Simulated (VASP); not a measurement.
# AgSn (Fm-3m) in VASP: single point with r2SCAN

Aim: the single point of AgSn with r2SCAN.

Everything below comes from runs of VASP 6.6.1. Logs are shortened: lines on timing, memory, paths and dates and some standing lists are left out, and cuts for length are marked.

### Step 1. The cell of the first run

The structure is cubic, space group Fm-3m (No. 225). Conventional cell: a = 5.915 Å, b = 5.915 Å, c = 5.915 Å, α = 90.00°, β = 90.00°, γ = 90.00°. Ag (site symmetry m-3m) has 6 Sn at 2.96 Å within 3.9 Å. Within 3.9 Å of Sn (site symmetry m-3m) lie 6 Ag at 2.96 Å.

### Step 2. Single point, r2SCAN

POSCAR

```
AgSn
1.0
    0.0000000000      2.9574910000      2.9574910000
    2.9574910000      0.0000000000      2.9574910000
    2.9574910000      2.9574910000      0.0000000000
Ag Sn
1 1
Direct
    0.0000000000      0.0000000000      0.0000000000
    0.5000000000      0.5000000000      0.5000000000
```

INCAR.step1

```
SYSTEM = AgSn
ALGO     = Normal         ! electronic algorithm
EDIFF    = 1E-5           ! SCF threshold, eV
ENCUT    = 550            ! plane-wave cutoff, eV
GGA      = PE             ! functional
GGA_COMPAT= .FALSE.      
ISMEAR   = -1             ! smearing method
LASPH    = .TRUE.         ! aspherical terms in the spheres
LCHARG   = .FALSE.        ! write CHGCAR
LREAL    = .FALSE.        ! projectors in reciprocal space
LWAVE    = .TRUE.         ! write WAVECAR
NBANDS   = 20             ! bands
NELM     = 120            ! most SCF steps
PREC     = Accurate       ! precision mode
SIGMA    = 0.1            ! smearing width, eV
```

INCAR.step2

```
SYSTEM = AgSn
ALGO     = Normal         ! electronic algorithm
EDIFF    = 1E-6           ! SCF threshold, eV
ENCUT    = 550            ! plane-wave cutoff, eV
GGA_COMPAT= .FALSE.      
ISIF     = 2              ! what is computed and relaxed
ISMEAR   = -1             ! smearing method
ISTART   = 1            
LASPH    = .TRUE.         ! aspherical terms in the spheres
LCHARG   = .FALSE.        ! write CHGCAR
LMIXTAU  = .TRUE.       
LREAL    = .FALSE.        ! projectors in reciprocal space
LWAVE    = .FALSE.        ! write WAVECAR
METAGGA  = R2SCAN         ! meta-GGA
NBANDS   = 20             ! bands
NELM     = 120            ! most SCF steps
PREC     = Accurate       ! precision mode
SIGMA    = 0.1            ! smearing width, eV
```

KPOINTS

```
k-points
0
G
  5 5 5
  0 0 0
```

Potentials or basis: VASP PAW PBE potentials, release 64 (Ag, Sn_d).

The run is started by

```
> cat potpaw_PBE.64/Ag/POTCAR potpaw_PBE.64/Sn_d/POTCAR > POTCAR
> cp INCAR.step1 INCAR
> mpirun -np 1 vasp_std > vasp.out
> cp INCAR.step2 INCAR
> mpirun -np 1 vasp_std > vasp.out
```

OUTCAR:

```text
SYSTEM = AgSn
   EDIFF = 1E-6
   ENCUT = 550
   ISIF = 2
   ISMEAR = -1
   ISTART = 1
   LASPH = .TRUE.
   LREAL = .FALSE.
   METAGGA = R2SCAN
   NELM = 120
   PREC = Accurate

 ion  position               nearest neighbor table
   1  0.000  0.000  0.000-   2 2.96   2 2.96   2 2.96   2 2.96   2 2.96   2 2.96
   2  0.500  0.500  0.500-   1 2.96   1 2.96   1 2.96   1 2.96   1 2.96   1 2.96

  LATTYP: Found a face centered cubic cell.
 ALAT       =     5.9149820000

  Lattice vectors:

 A1 = (   0.0000000000,   2.9574910000,   2.9574910000)
 A2 = (   2.9574910000,   0.0000000000,   2.9574910000)
 A3 = (   2.9574910000,   2.9574910000,   0.0000000000)

Analysis of symmetry for initial positions (statically):
=====================================================================
 Subroutine PRICEL returns:
 Original cell was already a primitive cell.

 Routine SETGRP: Setting up the symmetry group for a
 face centered cubic supercell.

 Subroutine GETGRP returns: Found 48 space group operations
 (whereof 48 operations were pure point group operations)
 out of a pool of 48 trial point group operations.

The static configuration has the point symmetry O_h .

Analysis of symmetry for dynamics (positions and initial velocities):
=====================================================================
 Subroutine PRICEL returns:
 Original cell was already a primitive cell.

 Routine SETGRP: Setting up the symmetry group for a
 face centered cubic supercell.

 Subroutine GETGRP returns: Found 48 space group operations
 (whereof 48 operations were pure point group operations)
 out of a pool of 48 trial point group operations.

The dynamic configuration has the point symmetry O_h .

 Subroutine INISYM returns: Found 48 space group operations
 (whereof 48 operations are pure point group operations),
 and found     1 'primitive' translations

----------------------------------------------------------------------------------------

                                     Primitive cell

  volume of cell :      51.7369

  direct lattice vectors                    reciprocal lattice vectors
     0.000000000  2.957491000  2.957491000    -0.169062222  0.169062222  0.169062222
     2.957491000  0.000000000  2.957491000     0.169062222 -0.169062222  0.169062222
     2.957491000  2.957491000  0.000000000     0.169062222  0.169062222 -0.169062222

  length of vectors
     4.182523883  4.182523883  4.182523883     0.292824358  0.292824358  0.292824358

  position of ions in fractional coordinates (direct lattice)
     0.000000000  0.000000000  0.000000000
     0.500000000  0.500000000  0.500000000
[... 60 lines left out ...]
   ENCUT  =  550.0 eV  40.42 Ry    6.36 a.u.   8.00  8.00  8.00*2*pi/ulx,y,z
   NELM   =    120;   NELMIN=  2; NELMDL=  0     # of ELM steps
   EDIFF  = 0.1E-05   stopping-criterion for ELM
   LREAL  =      F    real-space projection
   EDIFFG = 0.1E-04   stopping-criterion for IOM
   NSW    =      0    number of steps for IOM
   IBRION =     -1    ionic relax: 0-MD 1-quasi-New 2-CG
   NFREE  =      0    steps in history (QN), initial steepest desc. (CG)
   ISIF   =      2    stress and relaxation
   ISYM   =      2    0-nonsym 1-usesym 2-fastsym
   POTIM  = 0.5000    time-step for ionic-motion
   TEBEG  =    0.0;   TEEND  =   0.0 temperature during run
   PSTRESS=    0.0 pullay stress
   NELECT =      25.0000    total number of electrons
   NUPDOWN=      -1.0000    fix difference up-down
   EMIN   =  10.00;   EMAX   =-10.00  energy-range for DOS
   EFERMI =   0.00;   METHOD = LEGACY
   ISMEAR =    -1;   SIGMA  =   0.10  broadening in eV -4-tet -1-fermi 0-gaus
   EFERMI_NEDOS =   21; number of points for ismear=-14 and -15
   IALGO  =     38    algorithm
   IMIX   =      4    mixing-type and parameters
     AMIX     =   0.40;   BMIX     =  1.00
     AMIX_MAG =   1.60;   BMIX_MAG =  1.00
  volume/ion in A,a.u.               =      25.87       174.57
  Fermi-wavevector in a.u.,A,eV,Ry     =   1.284660  2.427655 22.454379  1.650350
  Thomas-Fermi vector in A             =   2.416840
   LORBIT       =      0    0 simple, 1 ext, 2 COOP (PROOUT), +10 PAW based schemes
   METAGGA = R2SCAN    functional components
   LHFCALC =     F    Hartree Fock is set to
   AEXX    =    0.0000 exact exchange contribution
   IVDW    =     0    specifies the selected vdW correction
   LEPSILON=     F    determine dielectric tensor
   LRPA    =     F    only Hartree local field effects (RPA)
 non-spin polarized calculation
  energy-cutoff  :      550.00
  volume of cell :       51.74
 maximum number of plane-waves:      1528
   NGX = 15   NGY = 15   NGZ = 15

 number of electron      25.0000008 magnetization

 Free energy of the ion-electron system (eV)
  ---------------------------------------------------
  ext. energy  EPLUGINS =         0.00000000
  ---------------------------------------------------
  free energy    TOTEN  =       -45.51783167 eV

  energy without entropy =      -45.47204806  energy(sigma->0) =      -45.49493986

 E-fermi :   6.3420     XC(G=0): -10.9356

 val. band max:        6.3106195135   @ k =   0.4000   0.4000   0.0000
 cond. band min:       6.5288480179   @ k =  -0.4000   0.2000   0.0000
 fundamental gap:      0.2182285044
 Fermi energy:         6.3419501446

 k-point     1 :       0.0000    0.0000    0.0000
  band No.  band energies     occupation
      1     -15.8272      2.00000
      2     -15.8272      2.00000
      3     -15.7987      2.00000
      4     -15.7987      2.00000
      5     -15.7987      2.00000
      6      -3.3289      2.00000
[... 219 lines left out ...]
     19      19.1565      0.00000
     20      19.6480      0.00000

------------------------ aborting loop because EDIFF is reached ----------------------------------------

  FORCE on cell =-STRESS in cart. coord.  units (eV):
  Direction    XX          YY          ZZ          XY          YZ          ZX
  --------------------------------------------------------------------------------------
  -------------------------------------------------------------------------------------
  Total       -1.4744168     -1.4744168     -1.4744168      0.0000000      0.0000000      0.0000000
  in kB      -45.6594366    -45.6594366    -45.6594366      0.0000000      0.0000000      0.0000000
  external PRESSURE =     -45.6594366 kB  Pullay stress =       0.0000000 kB

 VOLUME and BASIS-vectors are now :
 -----------------------------------------------------------------------------
  energy-cutoff  :      550.00
  volume of cell :       51.74
      direct lattice vectors                 reciprocal lattice vectors
     0.000000000  2.957491000  2.957491000    -0.169062222  0.169062222  0.169062222
     2.957491000  0.000000000  2.957491000     0.169062222 -0.169062222  0.169062222
     2.957491000  2.957491000  0.000000000     0.169062222  0.169062222 -0.169062222

 POSITION                                       TOTAL-FORCE (eV/Angst)
 -----------------------------------------------------------------------------------
      0.00000      0.00000      0.00000        -0.000000      0.000000     -0.000000
      2.95749      2.95749      2.95749         0.000000     -0.000000      0.000000
 -----------------------------------------------------------------------------------
    total drift:                                0.000000     -0.000000      0.000000

  FREE ENERGIE OF THE ION-ELECTRON SYSTEM (eV)
  ---------------------------------------------------
  free  energy   TOTEN  =       -45.5178316653 eV

  energy  without entropy=      -45.4720480590  energy(sigma->0) =      -45.49493986
```

OUTCAR.step1:

```text
SYSTEM = AgSn
   EDIFF = 1E-5
   ENCUT = 550
   GGA = PE
   ISMEAR = -1
   LASPH = .TRUE.
   LREAL = .FALSE.
[... 432 lines left out ...]
      0.00000      0.00000      0.00000         0.000000     -0.000000     -0.000000
      2.95749      2.95749      2.95749        -0.000000      0.000000      0.000000
 -----------------------------------------------------------------------------------
    total drift:                                0.000000     -0.000000      0.000000

  FREE ENERGIE OF THE ION-ELECTRON SYSTEM (eV)
  ---------------------------------------------------
  free  energy   TOTEN  =        -6.2014946725 eV

  energy  without entropy=       -6.1545685400  energy(sigma->0) =       -6.17803161
```

It took 50 s on 1 thread of Intel Xeon 8481C, shared host; peak memory 0.19 GiB.

What came out:

- Free energy: -45.5178 eV
- Pressure: -4.6 GPa
- Band gap on the k mesh: zero (an odd number of electrons rules out a gap without spin polarisation)

Caveat: the k points lie up to 0.37 Å⁻¹ apart, too coarse for converged energies and pressures of a metal; the PAW data sets were made with another functional, which shifts forces and pressure a little; spin-orbit coupling is left out, which moves the levels of the heavy elements.

The gap in the log of VASP goes by the Fermi energy; the results here count the filled bands.